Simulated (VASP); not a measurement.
# BP (F-43m) in VASP: notebook

Aim: see how the results for BP move with the level of theory and the settings. Levels: r2SCAN, PBEsol. Tasks: G0W0 quasiparticle levels.

All numbers are computed with VASP 6.6.1; they aren't measurements. Logs are shortened: lines on timing, memory, paths and dates and some standing lists are left out, and cuts for length are marked.

### 1 The cell of the first run

Symmetry: F-43m, No. 216, cubic system. Conventional cell: a = 4.537 Å, b = 4.537 Å, c = 4.537 Å, α = 90.00°, β = 90.00°, γ = 90.00°. Within 2.6 Å of B (site symmetry -43m) lie 4 P at 1.96 Å. P (site symmetry -43m) has 4 B at 1.96 Å within 2.6 Å.

### 2 G0W0 quasiparticle levels, r2SCAN

File POSCAR:

```
BP
1.0
    0.0000000000      2.2683156689      2.2683156689
    2.2683156689      0.0000000000      2.2683156689
    2.2683156689      2.2683156689      0.0000000000
B P
1 1
Direct
    0.0000000000      0.0000000000      0.0000000000
    0.2500000000      0.2500000000      0.2500000000
```

File INCAR.step1:

```
SYSTEM = BP
PREC = Accurate
ENCUT = 500
EDIFF = 1E-8
ISMEAR = 0
SIGMA = 0.01
LREAL = .False.
LASPH = .True.
NELM = 60
ALGO = Normal
LWAVE = .True.
LCHARG = .False.
METAGGA = R2SCAN
LMIXTAU = .True.
```

File INCAR.step2:

```
SYSTEM = BP
PREC = Accurate
ENCUT = 500
EDIFF = 1E-8
ISMEAR = 0
SIGMA = 0.01
LREAL = .False.
LASPH = .True.
NELM = 1
ALGO = Exact
LWAVE = .True.
LCHARG = .False.
METAGGA = R2SCAN
LMIXTAU = .True.
NBANDS = 34
LOPTICS = .True.
ISTART = 1
```

File INCAR.step3:

```
SYSTEM = BP
PREC = Accurate
ENCUT = 500
EDIFF = 1E-8
ISMEAR = 0
SIGMA = 0.01
LREAL = .False.
LASPH = .True.
ALGO = EVGW0
LWAVE = .False.
LCHARG = .False.
METAGGA = R2SCAN
LMIXTAU = .True.
NELMGW = 1
NBANDS = 34
ENCUTGW = 60
NOMEGA = 48
PRECFOCK = Fast
ISTART = 1
NBANDSGW = 12
```

File KPOINTS:

```
Automatic mesh
0
Gamma
  4 4 4
  0 0 0
```

Potentials or basis: VASP PAW PBE potentials, release 64 (B_GW, P_GW).

Launch:

```console
$ cat potpaw_PBE.64/B_GW/POTCAR potpaw_PBE.64/P_GW/POTCAR > POTCAR
$ cp INCAR.step1 INCAR
$ mpirun -np 1 vasp_std > vasp.out
$ cp INCAR.step2 INCAR
$ mpirun -np 1 vasp_std > vasp.out
$ cp INCAR.step3 INCAR
$ mpirun -np 1 vasp_std > vasp.out
```

OUTCAR:

```text
SYSTEM = BP
   PREC = Accurate
   ENCUT = 500
   EDIFF = 1E-8
   ISMEAR = 0
   LREAL = .False.
   LASPH = .True.
   METAGGA = R2SCAN
   NELMGW = 1
   ENCUTGW = 60
   PRECFOCK = Fast
   ISTART = 1

 ion  position               nearest neighbor table
   1  0.000  0.000  0.000-   2 1.96   2 1.96   2 1.96   2 1.96
   2  0.250  0.250  0.250-   1 1.96   1 1.96   1 1.96   1 1.96

  LATTYP: Found a face centered cubic cell.
 ALAT       =     4.5366313378

  Lattice vectors:

 A1 = (   0.0000000000,   2.2683156689,   2.2683156689)
 A2 = (   2.2683156689,   0.0000000000,   2.2683156689)
 A3 = (   2.2683156689,   2.2683156689,   0.0000000000)

Analysis of symmetry for initial positions (statically):
=====================================================================
 Subroutine PRICEL returns:
 Original cell was already a primitive cell.

 Routine SETGRP: Setting up the symmetry group for a
 face centered cubic supercell.

 Subroutine GETGRP returns: Found 24 space group operations
 (whereof 24 operations were pure point group operations)
 out of a pool of 48 trial point group operations.

The static configuration has the point symmetry T_d .

Analysis of symmetry for dynamics (positions and initial velocities):
=====================================================================
 Subroutine PRICEL returns:
 Original cell was already a primitive cell.

 Routine SETGRP: Setting up the symmetry group for a
 face centered cubic supercell.

 Subroutine GETGRP returns: Found 24 space group operations
 (whereof 24 operations were pure point group operations)
 out of a pool of 48 trial point group operations.

The dynamic configuration has the point symmetry T_d .

 Subroutine INISYM returns: Found 24 space group operations
 (whereof 24 operations are pure point group operations),
 and found     1 'primitive' translations

----------------------------------------------------------------------------------------

[... 72 lines left out ...]
   LASPH  =      T    aspherical Exc in radial PAW
   ENCUT  =  500.0 eV  36.75 Ry    6.06 a.u.   5.85  5.85  5.85*2*pi/ulx,y,z
   NELM   =     60;   NELMIN=  2; NELMDL=  0     # of ELM steps
   EDIFF  = 0.1E-07   stopping-criterion for ELM
   LREAL  =      F    real-space projection
   EDIFFG = 0.1E-06   stopping-criterion for IOM
   NSW    =      0    number of steps for IOM
   IBRION =     -1    ionic relax: 0-MD 1-quasi-New 2-CG
   NFREE  =      0    steps in history (QN), initial steepest desc. (CG)
   ISIF   =      0    stress and relaxation
   ISYM   =      3    0-nonsym 1-usesym 2-fastsym
   POTIM  = 0.5000    time-step for ionic-motion
   TEBEG  =    0.0;   TEEND  =   0.0 temperature during run
   PSTRESS=    0.0 pullay stress
   NELECT =       8.0000    total number of electrons
   NUPDOWN=      -1.0000    fix difference up-down
   EMIN   =  10.00;   EMAX   =-10.00  energy-range for DOS
   EFERMI =   0.00;   METHOD = LEGACY
   ISMEAR =     0;   SIGMA  =   0.01  broadening in eV -4-tet -1-fermi 0-gaus
   EFERMI_NEDOS =   21; number of points for ismear=-14 and -15
   IALGO  =     38    algorithm
   IMIX   =      4    mixing-type and parameters
     AMIX     =   0.40;   BMIX     =  1.00
     AMIX_MAG =   1.60;   BMIX_MAG =  1.00
  volume/ion in A,a.u.               =      11.67        78.76
  Fermi-wavevector in a.u.,A,eV,Ry     =   1.145666  2.164995 17.858333  1.312550
  Thomas-Fermi vector in A             =   2.282353
   LORBIT       =      0    0 simple, 1 ext, 2 COOP (PROOUT), +10 PAW based schemes
   METAGGA = R2SCAN    functional components
   LHFCALC =     T    Hartree Fock is set to
   PRECFOCK=fast      Normal, Fast or Accurate (Low or Medium for compatibility)
   ENCUT4O =  -1.0   cutoff for four orbital integrals eV
   NKREDX  =     1    reduce k-point grid by
   NKREDY  =     1    reduce k-point grid by
   NKREDZ  =     1    reduce k-point grid by
   AEXX    =    1.0000 exact exchange contribution
   HFSCREEN=    0.0000 screening length (either q_TF or 0.3 A-1)
   HFSCREENC=   0.0000 screening length for correlation (either q_TF or 0.3 A-1)
   ENCUTFOCK=  -1.0 apply spherical cutoff to Coloumb kernel
   IVDW    =     0    specifies the selected vdW correction
   LEPSILON=     F    determine dielectric tensor
   LRPA    =     F    only Hartree local field effects (RPA)
   LRPAFORCE           =     F    calculate RPA forces
   ENCUTGW             =  60.0    cutoff for response function in eV
   ENCUTGWSOFT         =  48.0    soft cutoff for Coulomb kernel in GW response function in eV
   ENCUTLF             =  -1.0    cutoff for local field effects
   NELMGW              =     1    number of iterations in solving QP/BSE equation
   NELMHF              =     1    number of iterations in the inner HF iteration
   NKREDLFX            =     1    NKREDLFY  =   1   NKREDLFZ  =   1
 non-spin polarized calculation
 Gauss-broadening in eV      SIGMA  =   0.01
  energy-cutoff  :      500.00
  volume of cell :       23.34
 maximum number of plane-waves:       609
  NGX = 14; NGY = 14; NGZ = 14
   NGX = 11   NGY = 11   NGZ = 11
 maximum number of plane-waves:        28
 NGX is ok and might be reduce to    10

 QP shifts <psi_nk| G(iteration)W_0 |psi_nk>: iteration 1
 for sc-GW calculations column KS-energies equals QP-energies in previous step
 and V_xc(KS)=  KS-energies - (<T + V_ion + V_H > + <T+V_H+V_ion>^1  + <V_x>^1)

 k-point   1 :       0.0000    0.0000    0.0000
  band No.  KS-energies  QP-energies   sigma(KS)   V_xc(KS)     V^pw_x(r,r')   Z            occupation Imag(sigma)

      1      -9.1702      -9.0399     -12.7688     -12.9462     -20.4956       0.7349       2.0000       1.4786
      2       7.1375       7.2021     -13.2759     -13.3564     -15.3024       0.8020       2.0000       0.0633
      3       7.1375       7.2021     -13.2759     -13.3564     -15.3024       0.8020       2.0000       0.0633
      4       7.1375       7.2021     -13.2759     -13.3564     -15.3024       0.8020       2.0000       0.0633
      5      10.7194      11.4389     -10.9807     -11.8820      -6.9254       0.7984       0.0000      -0.0943
      6      10.7194      11.4389     -10.9807     -11.8820      -6.9254       0.7984       0.0000      -0.0943
      7      10.7194      11.4389     -10.9807     -11.8820      -6.9254       0.7984       0.0000      -0.0943
      8      15.1230      15.6659     -11.4534     -12.1506      -6.0219       0.7786       0.0000      -0.1984
      9      19.5366      19.0858      -9.0909      -8.5230      -3.2399       0.7938       0.0000      -0.3956
     10      19.6448      20.3253     -10.4297     -11.2986      -4.9683       0.7832       0.0000      -0.2849
     11      19.6448      20.3253     -10.4297     -11.2986      -4.9683       0.7832       0.0000      -0.2849
     12      23.7697      23.5716      -9.2231      -8.9732      -2.7645       0.7928       0.0000      -0.8005
[... 100 lines left out ...]
      1      -3.7189      -3.5674     -13.2032     -13.4094     -19.1041       0.7349       2.0000       0.6269
      2      -1.5046      -1.4625     -13.2551     -13.3122     -18.4475       0.7388       2.0000       0.4074
      3       1.1773       1.0211     -12.2675     -12.0643     -15.6086       0.7687       2.0000       0.1631
      4       1.3795       1.2481     -12.3098     -12.1387     -15.6248       0.7682       2.0000       0.1587
      5      12.8786      13.3031     -10.4295     -10.9633      -5.8330       0.7950       0.0000      -0.1241
      6      14.2920      14.6587     -10.2998     -10.7613      -5.5746       0.7947       0.0000      -0.1473
      7      14.9149      15.5388     -10.8707     -11.6696      -5.6375       0.7809       0.0000      -0.1862
      8      15.0089      15.6228     -10.9098     -11.6973      -5.5508       0.7795       0.0000      -0.2058
      9      20.7784      21.2992     -11.0137     -11.6927      -4.5642       0.7671       0.0000      -0.5057
     10      24.2421      24.6733     -10.6850     -11.2449      -3.9317       0.7701       0.0000      -0.7235
     11      24.4962      24.9310     -11.2701     -11.8379      -4.5776       0.7656       0.0000      -0.7486
     12      28.9155      29.0222     -10.5723     -10.7123      -3.7267       0.7627       0.0000      -1.0708
```

It took 1.7 min on 1 thread of Intel Xeon 8259CL, shared host; peak memory 0.2 GiB.

What came out:

| Quantity | Value |
| --- | --- |
| Band gap on the k mesh, mean-field level | 1.49 eV, indirect (least direct gap 3.58 eV) |
| Quasiparticle gap | 1.80 eV |
| Least direct quasiparticle gap | 4.24 eV |

Caveat: the k points lie up to 0.60 Å⁻¹ apart; bands, screening cutoff and mesh are small and nothing is extrapolated, so the quasiparticle values aren't converged.

(Part 1 of 2 ends here.)
